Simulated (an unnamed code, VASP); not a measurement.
**WSe3 in VASP and in the unnamed code**

```
CELL_PARAMETERS angstrom
6.88204 0.00000 0.00000
0.00000 6.88204 0.00000
0.00000 0.00000 5.21523
ATOMIC_POSITIONS crystal
W 0.50000 0.00000 0.92135
W 0.00000 0.50000 0.07865
Se 0.25000 0.75000 0.00000
Se 0.75000 0.75000 0.00000
Se 0.75000 0.25000 0.00000
Se 0.25000 0.25000 0.00000
Se 0.50000 0.00000 0.47828
Se 0.00000 0.50000 0.52172
```

Change from the starting cell: species swapped into the WO3 type (P4/nmm, No. 129).

Alike in both runs: functional PBE; k mesh 4 × 4 × 4; occupations gaussian, width 0.1 eV; no spin polarisation.

The unnamed code relaxed the structure, and its values are those at the end. VASP's run is a single point on that final structure, the one shown.

|  | VASP | unnamed code |
| --- | --- | --- |
| version | VASP 6.6.1 | unnamed code |
| potentials or method | VASP PAW PBE potentials, release 64 (W_sv, Se) | scalar-relativistic, plane waves, PAW |
| plane-wave cutoff (eV) | 520 | 420 |
| valence electrons in the cell | 64 | 124 |

The unnamed code gave:

| Property | Result |
| --- | --- |
| gap on the k mesh at the Fermi level (eV) | none |
| pressure (GPa) | -0.1 |
| rms of the force components (eV/Å) | 0.010 |

Q: What did VASP give for the same quantities?

A: gap on the k mesh at the Fermi level (eV): none; pressure (GPa): 0.1; rms of the force components (eV/Å): 0.009.

A gap of «none» marks a metal or a gap that the smearing closes. The functional is the same, so the differences come from potentials, cutoffs and numerics. VASP's potentials hold 64 valence electrons a cell and the unnamed code's 124, so a difference there can come from the potentials and not from the codes.

Neither program's run includes spin-orbit coupling.

Time and hardware:

- unnamed code: 74 s of wall time on 1 thread of an Arm Neoverse V2, started by `dft run input.yaml --threads 1 --pin off --max-ram 2560MiB --backend cpu --events-out ev --progress --plain --runs-dir out`.

Each run was timed once on a shared host, so it is rough. The unnamed code's time covers its whole relaxation, of 4 steps. The unnamed code was a development build.
